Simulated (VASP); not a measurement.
A run of VASP 6.6.1 is set up as follows.

Contents of INCAR:

```
PREC = Accurate
ENCUT = 400
EDIFF = 1E-6
ISMEAR = 0
SIGMA = 0.02
LREAL = F
LASPH = T
NELM = 120
ALGO = Normal
ISIF = 2
LWAVE = F
LCHARG = T
LDIPOL = T
IDIPOL = 3
DIPOL = 0.5 0.5 0.500
GGA = PE
IVDW = 12
LELF = T
LVHAR = T
LVACPOTAV = T
NBANDS = 20
GGA_COMPAT = F
NELMDL = -8
```

File KPOINTS:

```
Automatic mesh
0
Gamma
  9 9 1
```

POSCAR

```
SnSeS
1.0
    4.0072788470      0.0000000000      0.0000000000
   -2.0036394235      3.4704052816      0.0000000000
    0.0000000000      0.0000000000     32.0000000000
Sn S Se
1 1 1
Direct
    0.0000000000      0.0000000000      0.5016339462
    0.3333333333      0.6666666667      0.5444794879
    0.6666666667      0.3333333333      0.4538865659
```

Potentials or basis: VASP PAW PBE potentials, release 64 (Sn_d, S, Se).

Command:

```console
$ cat potpaw_PBE.64/Sn_d/POTCAR potpaw_PBE.64/S/POTCAR potpaw_PBE.64/Se/POTCAR > POTCAR
$ mpirun -np 1 vasp_std > vasp.out
```

Task: What does it give for the largest force?

Result: 0.007 eV/Å.

Task: Predict the band gap on the k mesh.

Result: 1.19 eV (least direct gap 1.36 eV).

Forces on the atoms (eV/Å):
```
Sn   0.000  0.000  0.001
S    0.000  0.000  0.006
Se   0.000  0.000 -0.007
```

Caveat: the cell differs from its parent crystal (biaxial strain +0.070, then relaxed in part); spin-orbit coupling is left out, which moves the levels of the heavy elements.

The PBE+D3(BJ) single point behind this (3 atoms in its input) took 3 min (wall time) on one MPI rank of Intel Xeon 8481C. The host was shared with other jobs.
